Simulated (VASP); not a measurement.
# Ga48CuN48 (a cell with a defect) in VASP: notebook, part 2 of 3

VASP 6.6.1. Earlier steps stand in the parts before.

### Step 3. Single point, PBE

File INCAR:

```
PREC = Accurate ; ENCUT = 520
EDIFF = 1E-7 ; ISMEAR = -1
SIGMA = 0.01 ; LREAL = Auto
LASPH = True ; NELM = 80
ALGO = Normal ; ISIF = 2
LWAVE = False ; LCHARG = False
GGA = PE ; NBANDS = 492
NELECT = 874.0 ; LUSENCCL = False
```

File KPOINTS:

```
Automatic mesh
0
Gamma
  1 1 1
  0.25 0.25 0.25
```

File POSCAR:

```
Ga48CuN48
1.0
    9.6558640400      5.5748157000      0.0000000000
   -9.6558640400      5.5748157000      0.0000000000
    0.0000000000      0.0000000000     10.4870679900
Ga N Cu
48 48 1
Direct
   -0.0008290232      0.1661853416      0.2504998540
    0.1669212336      0.0009975013      0.2505035728
    0.3294676473      0.3335006370      0.2538724840
   -0.0000128645      0.3334332142      0.4992396354
    0.1655627166      0.1661327330      0.4998063334
    0.3332862267      0.0000849734      0.4992403983
   -0.0006491306      0.1665597275      0.7488954975
    0.1671203988      0.0008510734      0.7489144733
    0.3315817670      0.3335071255      0.7453621935
    0.0025447581      0.3334053613      1.0014734347
    0.1609288575      0.1643739143      0.9999896072
    0.3307002640     -0.0024842119      1.0014829703
    0.0039182506      0.6707368774      0.2538369163
    0.1664429493      0.5007640402      0.2504839296
    0.3341996954      0.8337180171      0.2505128223
    0.0004059129      0.8345106566      0.4997934604
    0.1677039139      0.6672076331      0.4997905044
    0.3328588724      0.5007494924      0.4998019470
    0.0018190523      0.6686327081      0.7453655309
    0.1662682382      0.5004312905      0.7489204807
    0.3340385923      0.8339133814      0.7488979768
    0.0032524372      0.8391463527      0.9999930400
    0.1723846493      0.6701136956      0.9999864605
    0.3300065180      0.5025239637      0.9999910375
    0.4988986333      0.1657297955      0.2498668839
    0.6666829682     -0.0037679592      0.2539017581
    0.8344398233      0.3335071279      0.2498794708
    0.4999403997      0.3334503794      0.4997122175
    0.6666441576      0.1667502092      0.4997108825
    0.8339424175     -0.0003482235      0.4998126268
    0.4986686475      0.1654968064      0.7484267297
    0.6666977801     -0.0016070938      0.7453583792
    0.8347731369      0.3335474589      0.7483575016
    0.4729837520      0.3333087323      1.0070517336
    0.6665385502      0.1398800369      1.0071955298
    0.8356862825     -0.0032268346      0.9999934214
    0.4994073883      0.6659590291      0.2504867903
    0.6666981715      0.5012254605      0.2497943183
    0.8339490501      0.8332179918      0.2504886974
    0.4993305600      0.8323547189      0.4998180621
    0.6666348693      0.6667760271      0.4992178944
    0.8333368518      0.5001454371      0.4997009655
    0.4997640780      0.6661390387      0.7489049377
    0.6666975126      0.5015231695      0.7484181477
    0.8336230749      0.8330607224      0.7489099916
    0.4975838457      0.8277336890      0.9999820741
    0.6666255041      0.6691899561      1.0014484516
    0.8604008567      0.5268677843      1.0069835544
   -0.0004344799      0.1666421269      0.4378748192
    0.1669746738      0.0006240506      0.4378790148
    0.3324785050      0.3335017174      0.4401117647
    0.0004127903      0.3333810246      0.1886157315
    0.1658516596      0.1668057949      0.1879524384
    0.3327814715     -0.0004226816      0.1886569251
   -0.0027149959      0.1654593894      0.9374257904
    0.1680240555      0.0029163040      0.9374330375
    0.3207456316      0.3335226342      0.9339452180
    0.0005218154      0.3334122732      0.6872168662
    0.1655195838      0.1661530848      0.6873937507
    0.3327322681     -0.0004663961      0.6872202037
    0.0008967624      0.6677013045      0.4400649452
    0.1663987742      0.5003369890      0.4378592762
    0.3338236373      0.8337676071      0.4378841640
    0.0007806141      0.8342021460      0.1879573969
    0.1673943010      0.6675863066      0.1879537733
    0.3324224599      0.5000129514      0.1879588272
    0.0126606482      0.6794953275      0.9339350149
    0.1653022545      0.5015578176      0.9374472454
    0.3361304668      0.8348549704      0.9374237880
    0.0004625829      0.8345199978      0.6873695304
    0.1677050941      0.6672634951      0.6873672419
    0.3327661433      0.5006874182      0.6873867898
    0.5002951521      0.1670946237      0.4376581714
    0.6666967197     -0.0007093222      0.4401237795
    0.8331019156      0.3334989821      0.4376593157
    0.4962010235      0.3333878363      0.1909259101
    0.6665893604      0.1630047014      0.1909751135
    0.8331995556     -0.0007876429      0.1879576829
    0.4934645055      0.1604597131      0.9373203272
    0.6667112485     -0.0123197500      0.9339496997
    0.8399938891      0.3339007026      0.9373142245
    0.4995432613      0.3334320781      0.6886050521
    0.6666437948      0.1663783623      0.6886291771
    0.8338699750     -0.0004357864      0.6873915576
    0.4998429957      0.6663720596      0.4378700514
    0.6667019147      0.4998946779      0.4376138311
    0.8335433833      0.8332127034      0.4378649022
    0.5000077476      0.8326477875      0.1879450006
    0.6665907595      0.6671982660      0.1886270788
    0.8370239257      0.5038010275      0.1908442857
    0.4986726942      0.6641124719      0.9374324653
    0.6667353929      0.5065017780      0.9372765590
    0.8347311060      0.8321026514      0.9374421916
    0.4993564631      0.8323239725      0.6874006163
    0.6666103814      0.6673092314      0.6871971276
    0.8337005613      0.5005101822      0.6885796876
    0.6665465403      0.3333912694     -0.0284135661
```

Potentials or basis: VASP PAW PBE potentials, release 64 (Ga_d, N, Cu).

Run with:

```sh
> cat potpaw_PBE.64/Ga_d/POTCAR potpaw_PBE.64/N/POTCAR potpaw_PBE.64/Cu/POTCAR > POTCAR
> mpirun -np 1 vasp_std > vasp.out
```

Wall time 18 min (1 × NVIDIA H100 80GB with 1 thread of AMD EPYC 7R13 (Zen 3), shared host); peak memory 3.2 GiB.

The run converged. Its results:

```yaml
Free_energy: -589.5270 eV
Largest_force: 0.974 eV/Å
```

Forces on the atoms (eV/Å):
```
Ga  -0.001 -0.010 -0.006
Ga  -0.003 -0.008 -0.004
Ga  -0.007 -0.015  0.014
Ga   0.006  0.010 -0.007
Ga  -0.001  0.008  0.006
Ga   0.000  0.001 -0.005
Ga   0.004 -0.009  0.004
Ga  -0.002 -0.016  0.003
Ga   0.006 -0.008  0.019
Ga   0.017  0.021  0.019
Ga   0.008  0.011  0.014
Ga   0.000 -0.021  0.019
Ga   0.002 -0.004  0.013
Ga  -0.001 -0.011 -0.004
Ga   0.003 -0.008 -0.005
Ga   0.002  0.007  0.006
Ga  -0.001  0.006  0.006
Ga   0.000  0.005  0.006
Ga   0.001 -0.018  0.019
Ga   0.003 -0.004  0.004
Ga   0.001 -0.014  0.003
Ga   0.001 -0.004  0.014
Ga  -0.002 -0.007  0.013
Ga   0.006  0.013  0.012
Ga   0.002  0.000 -0.008
Ga   0.006 -0.012  0.012
Ga  -0.005 -0.012 -0.013
Ga  -0.001  0.006 -0.006
Ga   0.001  0.005 -0.004
Ga  -0.001  0.006  0.005
Ga   0.002 -0.037 -0.022
Ga  -0.008 -0.006  0.020
Ga   0.019  0.002 -0.010
Ga  -0.040 -0.017  0.160
Ga   0.039 -0.017  0.148
Ga  -0.011  0.014  0.012
Ga  -0.002 -0.010 -0.005
Ga   0.010 -0.012 -0.008
Ga   0.000 -0.008 -0.005
Ga   0.001  0.008  0.006
Ga  -0.004  0.010 -0.005
Ga  -0.001  0.010 -0.005
Ga  -0.006 -0.007  0.004
Ga  -0.022  0.005 -0.020
Ga  -0.004 -0.006  0.004
Ga  -0.009  0.015  0.014
Ga  -0.026  0.025  0.019
Ga  -0.006  0.044  0.153
N    0.002 -0.010  0.003
N   -0.002 -0.008  0.002
N   -0.001 -0.008  0.009
N   -0.003  0.009  0.011
N    0.000  0.010 -0.002
N    0.000  0.013  0.004
N    0.013 -0.009  0.009
N    0.003 -0.018  0.010
N    0.040  0.014  0.024
N    0.010  0.016 -0.003
N    0.003  0.017  0.012
N    0.000  0.000  0.000
N    0.000 -0.004  0.012
N    0.000 -0.004  0.004
N    0.002 -0.008  0.003
N    0.001  0.008 -0.003
N   -0.001  0.008 -0.003
N    0.003  0.012 -0.003
N    0.003 -0.051  0.027
N    0.016  0.003  0.008
N   -0.003 -0.016  0.010
N    0.001  0.005  0.014
N    0.000  0.005  0.015
N    0.007  0.011  0.013
N   -0.001 -0.006  0.002
N    0.002 -0.009  0.011
N   -0.001 -0.008  0.002
N   -0.002  0.009  0.033
N    0.000  0.010  0.039
N   -0.002  0.012 -0.002
N    0.006 -0.112 -0.011
N   -0.036  0.013  0.028
N    0.085  0.037 -0.016
N    0.004  0.012  0.006
N   -0.006  0.011  0.008
N   -0.007  0.012  0.014
N   -0.001 -0.009  0.002
N    0.001 -0.009  0.001
N    0.000 -0.006  0.003
N    0.001  0.009 -0.001
N    0.003  0.009  0.005
N    0.001  0.010  0.041
N   -0.007 -0.005  0.009
N   -0.092  0.053 -0.013
N   -0.015 -0.003  0.008
N   -0.003  0.016  0.013
N   -0.008  0.015  0.000
N   -0.001  0.007  0.006
Cu   0.016  0.005 -0.974
```

Levels at points of the mesh, in eV from the Fermi level:
```csv
k point,band 435,band 436,band 437,band 438,band 439,band 440
"(0.25, 0.25, 0.25)",-0.62,-0.38,-0.28,2.52,3.07,3.27
```

Caveat: the cell carries a net charge on a neutralising background, which shifts energy and pressure; the cell is charged against a uniform background, so pressure and absolute levels hang on convention.

(Part 2 of 3 ends here.)
